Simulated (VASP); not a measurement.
Here is a VASP 6.6.1 calculation.

The input INCAR:

```
PREC = Accurate
ENCUT = 500
EDIFF = 1E-7
ISMEAR = 0
SIGMA = 0.1
LREAL = False
LASPH = True
NELM = 120
ALGO = Normal
ISIF = 3
LWAVE = False
LCHARG = False
IBRION = 2
NSW = 100
EDIFFG = -0.05
GGA_COMPAT = False
NELMIN = 4
```

KPOINTS

```
regular mesh
0
Gamma
  9 9 6
```

File POSCAR:

```
HfB2
1.0
    3.1400000000      0.0000000000      0.0000000000
   -1.5700000000      2.7193197679      0.0000000000
    0.0000000000      0.0000000000      3.4800000000
Hf B
1 2
Direct
    0.0000000000      0.0000000000      0.0000000000
    0.3333333333      0.6666666667      0.5000000000
    0.6666666667      0.3333333333      0.5000000000
```

Potentials or basis: VASP PAW LDA potentials, release 64 (Hf_pv, B).

Launch:

```bash
$ cat potpaw_LDA.64/Hf_pv/POTCAR potpaw_LDA.64/B/POTCAR > POTCAR
$ mpirun -np 1 vasp_std > vasp.out
```

Task: What does it give for the band gap on the k mesh?

Result: Zero (bands 8 and 9 overlap by 0.76 eV).

Task: Estimate the relaxed cell.

Result: a = 3.105 Å, b = 3.105 Å, c = 3.425 Å, α = 90.00°, β = 90.00°, γ = 120.00°.

Task: What does it give for the relaxed volume?

Result: 9.54 Å³/atom.

Step by step:
```tsv
step	energy change (eV)	largest force (eV/Å)	pressure (GPa)	volume (Å³)
1	0.0000	0.0000	-9.66	29.71
2	0.0301	0.0000	15.36	27.22
3	-0.0341	0.0000	-0.10	28.63
4	-0.0341	0.0000	0.10	28.61
5	-0.0345	0.0000	0.09	28.61
```

Caveat: spin-orbit coupling is left out, which moves the levels of the heavy elements. LDA usually gives volumes a few per cent too small.

Time and hardware: the LDA cell relaxation behind this (3 atoms in its input) took 39 s of wall time on one MPI rank of Intel Xeon 8259CL. The host was shared with other jobs, which can slow a run.
